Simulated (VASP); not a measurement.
ZnSe (ZnSe (110), 3 layers), 6 atoms in the cell. The cell holds a slab with vacuum, 6 atoms: a = 4.054 Å, b = 5.733 Å, c = 20.054 Å, α = 90.00°, β = 90.00°, γ = 90.00°. 

```yaml
Program: VASP 6.6.1
Task: single point
Functional: PBE
Potentials_or_basis: VASP PAW PBE potentials, release 64 (Zn, Se)
Cutoff: 520 eV
k_mesh: 6 × 5 × 1
Occupations: fermi-dirac, width 0.02 eV
Spin: no spin polarisation
Dipole_correction: no
Further_INCAR_settings: ALGO = Normal; EDIFF = 1e-06; NBANDS = 36
```

Potentials or basis: VASP PAW PBE potentials, release 64 (Zn, Se).

Launch:

```bash
$ cat potpaw_PBE.64/Zn/POTCAR potpaw_PBE.64/Se/POTCAR > POTCAR
$ mpirun -np 1 vasp_std > vasp.out
```

Hardware: 1 thread of AMD EPYC 7R13 Processor (Zen 3) (shared host).

**Question.** Estimate the wall time of this run.

**Answer.** Run time: 4.6 min on 1 thread of AMD EPYC 7R13 Processor (Zen 3), with other jobs on the host, peak memory 0.52 GiB. Counts: scf iterations 21, k points 12.
